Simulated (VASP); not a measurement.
# GaSb (I-4m2) in VASP: single point with LDA

Aim: the single point of GaSb with LDA.

All numbers are computed with VASP 6.6.1; they aren't measurements. Logs are shortened: lines on timing, memory, paths and dates and some standing lists are left out, and cuts for length are marked.

## 1. The cell of the first run

Symmetry: I-4m2, No. 119, tetragonal system. Conventional cell: a = 4.258 Å, b = 4.258 Å, c = 6.140 Å, α = 90.00°, β = 90.00°, γ = 90.00°. Within 3.5 Å of Ga (site symmetry -4m2) lie 4 Sb at 2.62 Å. Sb (site symmetry -4m2) has 4 Ga at 2.62 Å within 3.5 Å.

## 2. Single point, LDA (strained cell)

The input, INCAR:

```
SYSTEM = GaSb
PREC = Accurate ; ENCUT = 500
EDIFF = 1E-6 ; ISMEAR = 0
SIGMA = 0.1 ; LREAL = .FALSE.
LASPH = .TRUE. ; NELM = 120
ALGO = Normal ; ISIF = 2
LWAVE = .FALSE. ; LCHARG = .FALSE.
GGA = CA ; NBANDS = 16
GGA_COMPAT = .FALSE.
```

The input, KPOINTS:

```
regular mesh
0
G
  10 10 10
  0 0 0
```

The input, POSCAR:

```
GaSb
1.0
    0.0000000000      3.0109736476      3.0699787123
    3.0109736476      0.0000000000      3.0699787123
    3.0109736476      3.0109736476      0.0000000000
Ga Sb
1 1
Direct
    0.0000000000      0.0000000000      0.0000000000
    0.2500000000      0.2500000000      0.2500000000
```

Potentials or basis: VASP PAW LDA potentials, release 64 (Ga_d, Sb).

On the command line:

```
$ cat potpaw_LDA.64/Ga_d/POTCAR potpaw_LDA.64/Sb/POTCAR > POTCAR
$ mpirun -np 1 vasp_std > vasp.out
```

OUTCAR:

```text
SYSTEM = GaSb
   PREC = Accurate
   ENCUT = 500
   EDIFF = 1E-6
   ISMEAR = 0
   LREAL = .FALSE.
   LASPH = .TRUE.
   NELM = 120
   ISIF = 2
   GGA = CA

 ion  position               nearest neighbor table
   1  0.000  0.000  0.000-   2 2.62   2 2.62   2 2.62   2 2.62
   2  0.250  0.250  0.250-   1 2.62   1 2.62   1 2.62   1 2.62

  LATTYP: Found a body centered tetragonal cell.
 ALAT       =     4.2581597684
 C/A-ratio  =     1.4419274425

  Lattice vectors:

 A1 = (  -3.0109736476,   0.0000000000,   3.0699787123)
 A2 = (   3.0109736476,   0.0000000000,   3.0699787123)
 A3 = (   0.0000000000,   3.0109736476,  -3.0699787123)

Analysis of symmetry for initial positions (statically):
=====================================================================
 Subroutine PRICEL returns:
 Original cell was already a primitive cell.

 Routine SETGRP: Setting up the symmetry group for a
 body centered tetragonal supercell.

 Subroutine GETGRP returns: Found  8 space group operations
 (whereof  8 operations were pure point group operations)
 out of a pool of 16 trial point group operations.

The static configuration has the point symmetry D_2d.

Analysis of symmetry for dynamics (positions and initial velocities):
=====================================================================
 Subroutine PRICEL returns:
 Original cell was already a primitive cell.

 Routine SETGRP: Setting up the symmetry group for a
 body centered tetragonal supercell.

 Subroutine GETGRP returns: Found  8 space group operations
 (whereof  8 operations were pure point group operations)
 out of a pool of 16 trial point group operations.

The dynamic configuration has the point symmetry D_2d.

 Subroutine INISYM returns: Found  8 space group operations
 (whereof  8 operations are pure point group operations),
 and found     1 'primitive' translations

----------------------------------------------------------------------------------------

                                     Primitive cell

  volume of cell :      55.6646

  direct lattice vectors                    reciprocal lattice vectors
     0.000000000  3.010973648  3.069978712    -0.166059241  0.166059241  0.162867579
     3.010973648  0.000000000  3.069978712     0.166059241 -0.166059241  0.162867579
     3.010973648  3.010973648  0.000000000     0.166059241  0.166059241 -0.162867579

  length of vectors
     4.300085069  4.300085069  4.258159768     0.285792218  0.285792218  0.285792218

  position of ions in fractional coordinates (direct lattice)
     0.000000000  0.000000000  0.000000000
     0.250000000  0.250000000  0.250000000

  ion indices of the primitive-cell ions
   primitive index   ion index
                 1           1
                 2           2

----------------------------------------------------------------------------------------

 KPOINTS: regular mesh

Automatic generation of k-mesh.
 Grid dimensions read from file:
 generate k-points for:   10   10   10

 Generating k-lattice:

  Cartesian coordinates                     Fractional coordinates (reciprocal lattice)
    -0.016605924  0.016605924  0.016286758     0.100000000 -0.000000000  0.000000000
     0.016605924 -0.016605924  0.016286758    -0.000000000  0.100000000  0.000000000
     0.016605924  0.016605924 -0.016286758     0.000000000  0.000000000  0.100000000

  Length of vectors
     0.028579222  0.028579222  0.028579222

  Shift w.r.t. Gamma in fractional coordinates (k-lattice)
     0.000000000  0.000000000  0.000000000

 Subroutine IBZKPT returns following result:
 ===========================================

 Found    102 irreducible k-points:

 Following reciprocal coordinates:
            Coordinates               Weight
  0.000000  0.000000  0.000000      1.000000
  0.100000  0.000000  0.000000      8.000000
  0.200000  0.000000  0.000000      8.000000
  0.300000  0.000000  0.000000      8.000000
  0.400000  0.000000  0.000000      8.000000
  0.500000  0.000000  0.000000      4.000000
[... 16 lines left out ...]
  0.300000  0.300000  0.000000      2.000000
  0.400000  0.300000  0.000000      8.000000
 [... further k-points ...]
   k-points           NKPTS =    102   k-points in BZ     NKDIM =    102   number of bands    NBANDS=     16
   number of dos      NEDOS =    301   number of ions     NIONS =      2
   total plane-waves  NPLWV =  32768
   dimension x,y,z NGX =    32 NGY =   32 NGZ =   32
   dimension x,y,z NGXF=    64 NGYF=   64 NGZF=   64
   ions per type =               1   1
   NGX,Y,Z   is equivalent  to a cutoff of  12.37, 12.37, 12.49 a.u.
   NGXF,Y,Z  is equivalent  to a cutoff of  24.74, 24.74, 24.99 a.u.
 SYSTEM =  GaSb
   PREC   = accura    normal or accurate (medium, high low for compatibility)
   ISTART =      0    job   : 0-new  1-cont  2-samecut
   ICHARG =      2    charge: 1-file 2-atom 10-const
   ISPIN  =      1    spin polarized calculation?
   LNONCOLLINEAR =      F non collinear calculations
   LSORBIT =      F    spin-orbit coupling
   LASPH  =      T    aspherical Exc in radial PAW
   ENCUT  =  500.0 eV  36.75 Ry    6.06 a.u.   7.84  7.84  7.76*2*pi/ulx,y,z
   NELM   =    120;   NELMIN=  2; NELMDL= -5     # of ELM steps
   EDIFF  = 0.1E-05   stopping-criterion for ELM
   LREAL  =      F    real-space projection
   EDIFFG = 0.1E-04   stopping-criterion for IOM
   NSW    =      0    number of steps for IOM
   IBRION =     -1    ionic relax: 0-MD 1-quasi-New 2-CG
   NFREE  =      0    steps in history (QN), initial steepest desc. (CG)
   ISIF   =      2    stress and relaxation
   ISYM   =      2    0-nonsym 1-usesym 2-fastsym
   POTIM  = 0.5000    time-step for ionic-motion
   TEBEG  =    0.0;   TEEND  =   0.0 temperature during run
   PSTRESS=    0.0 pullay stress
   NELECT =      18.0000    total number of electrons
   NUPDOWN=      -1.0000    fix difference up-down
   EMIN   =  10.00;   EMAX   =-10.00  energy-range for DOS
   EFERMI =   0.00;   METHOD = LEGACY
   ISMEAR =     0;   SIGMA  =   0.10  broadening in eV -4-tet -1-fermi 0-gaus
   EFERMI_NEDOS =   21; number of points for ismear=-14 and -15
   IALGO  =     38    algorithm
   IMIX   =      4    mixing-type and parameters
     AMIX     =   0.40;   BMIX     =  1.00
     AMIX_MAG =   1.60;   BMIX_MAG =  1.00
  volume/ion in A,a.u.               =      27.83       187.82
  Fermi-wavevector in a.u.,A,eV,Ry     =   1.123671  2.123431 17.179218  1.262637
  Thomas-Fermi vector in A             =   2.260339
   LORBIT       =      0    0 simple, 1 ext, 2 COOP (PROOUT), +10 PAW based schemes
   GGA     = CA    functional components
   LHFCALC =     F    Hartree Fock is set to
   AEXX    =    0.0000 exact exchange contribution
   IVDW    =     0    specifies the selected vdW correction
   LEPSILON=     F    determine dielectric tensor
   LRPA    =     F    only Hartree local field effects (RPA)
 non-spin polarized calculation
 Gauss-broadening in eV      SIGMA  =   0.10
  energy-cutoff  :      500.00
  volume of cell :       55.66
 maximum number of plane-waves:      1426
   NGX = 15   NGY = 15   NGZ = 15

 number of electron      17.9999990 magnetization

 Free energy of the ion-electron system (eV)
  ---------------------------------------------------
  ext. energy  EPLUGINS =         0.00000000
  ---------------------------------------------------
  free energy    TOTEN  =        -8.67020953 eV

  energy without entropy =       -8.67005115  energy(sigma->0) =       -8.67013034

 E-fermi :   5.0551     XC(G=0):  -9.5185

 val. band max:        5.0452389006   @ k =   0.0000   0.0000   0.0000
 cond. band min:       5.3237059947   @ k =   0.5000   0.0000   0.0000
 fundamental gap:      0.2784670941
 Fermi energy:         5.0551294972

 k-point     1 :       0.0000    0.0000    0.0000
  band No.  band energies     occupation
      1     -10.2310      2.00000
      2     -10.2288      2.00000
      3     -10.2288      2.00000
      4     -10.1767      2.00000
      5     -10.1751      2.00000
      6      -6.7421      2.00000
[... 8 lines left out ...]
     15      13.4121      0.00000
     16      13.7435      0.00000

 k-point     2 :       0.1000    0.0000    0.0000
  band No.  band energies     occupation
      1     -10.2328      2.00000
      2     -10.2287      2.00000
      3     -10.2275      2.00000
      4     -10.1769      2.00000
      5     -10.1752      2.00000
      6      -6.6359      2.00000
[... 8 lines left out ...]
     15      12.7743      0.00000
     16      13.0330      0.00000

 k-point     3 :       0.2000    0.0000    0.0000
  band No.  band energies     occupation
      1     -10.2404      2.00000
      2     -10.2257      2.00000
      3     -10.2242      2.00000
      4     -10.1773      2.00000
      5     -10.1754      2.00000
      6      -6.3263      2.00000
[... 8 lines left out ...]
     15      12.4248      0.00000
     16      12.5489      0.00000

 k-point     4 :       0.3000    0.0000    0.0000
  band No.  band energies     occupation
      1     -10.2498      2.00000
      2     -10.2220      2.00000
      3     -10.2206      2.00000
      4     -10.1774      2.00000
      5     -10.1752      2.00000
      6      -5.8505      2.00000
[... 8 lines left out ...]
     15      12.7966      0.00000
     16      12.7971      0.00000
[... 324 lines left out ...]
 k-point    22 :      -0.2000    0.2000    0.0000
  band No.  band energies     occupation
      1     -10.2534      2.00000
      2     -10.2191      2.00000
      3     -10.2188      2.00000
      4     -10.1792      2.00000
      5     -10.1749      2.00000
      6      -5.6737      2.00000
[... 8 lines left out ...]
     15      13.6927      0.00000
     16      14.3415      0.00000

 k-point    23 :       0.3000    0.3000    0.0000
  band No.  band energies     occupation
      1     -10.2635      2.00000
      2     -10.2115      2.00000
      3     -10.2115      2.00000
      4     -10.1826      2.00000
      5     -10.1742      2.00000
      6      -5.5443      2.00000
[... 8 lines left out ...]
     15      14.8335      0.00000
     16      14.8463      0.00000

 k-point    24 :       0.4000    0.3000    0.0000
  band No.  band energies     occupation
      1     -10.2688      2.00000
      2     -10.2089      2.00000
      3     -10.2082      2.00000
      4     -10.1837      2.00000
      5     -10.1740      2.00000
      6      -5.1051      2.00000
[... 8 lines left out ...]
     15      15.3012      0.00000
     16      15.3519      0.00000

 [... further k-points ...]

------------------------ aborting loop because EDIFF is reached ----------------------------------------

  FORCE on cell =-STRESS in cart. coord.  units (eV):
  Direction    XX          YY          ZZ          XY          YZ          ZX
  --------------------------------------------------------------------------------------
  -------------------------------------------------------------------------------------
  Total        0.0564106      0.0564106     -0.2684041      0.0000000      0.0000000      0.0000000
  in kB        1.6236480      1.6236480     -7.7253897      0.0000000      0.0000000      0.0000000
  external PRESSURE =      -1.4926979 kB  Pullay stress =       0.0000000 kB

 VOLUME and BASIS-vectors are now :
 -----------------------------------------------------------------------------
  energy-cutoff  :      500.00
  volume of cell :       55.66
      direct lattice vectors                 reciprocal lattice vectors
     0.000000000  3.010973648  3.069978712    -0.166059241  0.166059241  0.162867579
     3.010973648  0.000000000  3.069978712     0.166059241 -0.166059241  0.162867579
     3.010973648  3.010973648  0.000000000     0.166059241  0.166059241 -0.162867579

 POSITION                                       TOTAL-FORCE (eV/Angst)
 -----------------------------------------------------------------------------------
      0.00000      0.00000      0.00000        -0.000000     -0.000000      0.000000
      1.50549      1.50549      1.53499         0.000000      0.000000     -0.000000
 -----------------------------------------------------------------------------------
    total drift:                               -0.000000     -0.000000      0.000002

  FREE ENERGIE OF THE ION-ELECTRON SYSTEM (eV)
  ---------------------------------------------------
  free  energy   TOTEN  =        -8.6702095318 eV

  energy  without entropy=       -8.6700511450  energy(sigma->0) =       -8.67013034
```

Wall time 34 s (1 thread of Intel Xeon 8481C, shared host); peak memory 0.22 GiB.

What came out:

- Free energy: -8.6702 eV
- Pressure: -0.1 GPa
- Band gap on the k mesh: 0.03 eV

Caveat: the cell differs from its parent crystal (strained cell); the smearing spreads over this small gap; semilocal functionals underestimate gaps, and a narrow one can read as zero; spin-orbit coupling is left out, which moves the levels of the heavy elements. A k mesh can miss the band edges.

The gap in the log of VASP goes by the Fermi energy; the results here count the filled bands.